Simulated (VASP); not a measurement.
SiTe2S6:

```xyz
9
Lattice="0.0000 4.6345 4.6345 4.6345 0.0000 4.6345 4.6345 4.6345 0.0000" Properties=species:S:1:pos:R:3 pbc="T T T"
Si    0.0000    0.0000    0.0000
Te    2.3173    2.3173    2.3173
Te    6.9518    6.9518    6.9518
S     2.1782    4.6345    4.6345
S     4.6345    2.1782    4.6345
S     7.0908    4.6345    4.6345
S     4.6345    7.0908    4.6345
S     4.6345    4.6345    2.1782
S     4.6345    4.6345    7.0908
```

The cell was generated, and may not be a known phase.

| Quantity | Value |
| --- | --- |
| Program | VASP 6.6.1 |
| Task | relaxation of cell and atoms |
| Functional | PBE |
| Potentials or basis | VASP PAW PBE potentials, release 64 (Si, Te, S) |
| Cutoff | 500 eV |
| k mesh | 4 × 4 × 4 |
| Occupations | gaussian, width 0.1 eV |
| Spin | no spin polarisation |

At the start: pressure -2.6 GPa; volume 22.12 Å³/atom.

How do energy, volume and symmetry change on relaxing?

Over 6 steps the energy falls by 78.0 meV/atom and the volume is 19.29 Å³/atom (-12.8 %); space group Fm-3m (No. 225, to 0.1 Å) before and after.

The path:
```
step  energy change (eV)  largest force (eV/Å)  pressure (GPa)  volume (Å³)
   1              0.0000                0.9235           -2.62       199.09
   2             -0.3628                0.7766           -1.57       188.85
   3             -0.6509                0.3963            2.69       169.04
   4             -0.6566                0.4550            1.99       171.38
   5             -0.6606                0.3724           -1.89       175.81
   6             -0.7017                0.0063           -0.09       173.58
```

Final structure:
```xyz
9
Lattice="0.0000 4.4275 4.4275 4.4275 0.0000 4.4275 4.4275 4.4275 0.0000" Properties=species:S:1:pos:R:3 pbc="T T T"
Si    0.0000    0.0000    0.0000
Te    2.2137    2.2137    2.2137
Te    6.6412    6.6412    6.6412
S     2.2248    4.4275    4.4275
S     4.4275    2.2248    4.4275
S     6.6301    4.4275    4.4275
S     4.4275    6.6301    4.4275
S     4.4275    4.4275    2.2248
S     4.4275    4.4275    6.6301
```

Cost: the PBE cell relaxation behind this (9 atoms in its input) took 2.7 min (wall time) on one MPI rank of Intel Xeon 6975P-C (Granite Rapids). Launch command: `mpirun -np 1 vasp_std > vasp.out`. The host was shared with other jobs.
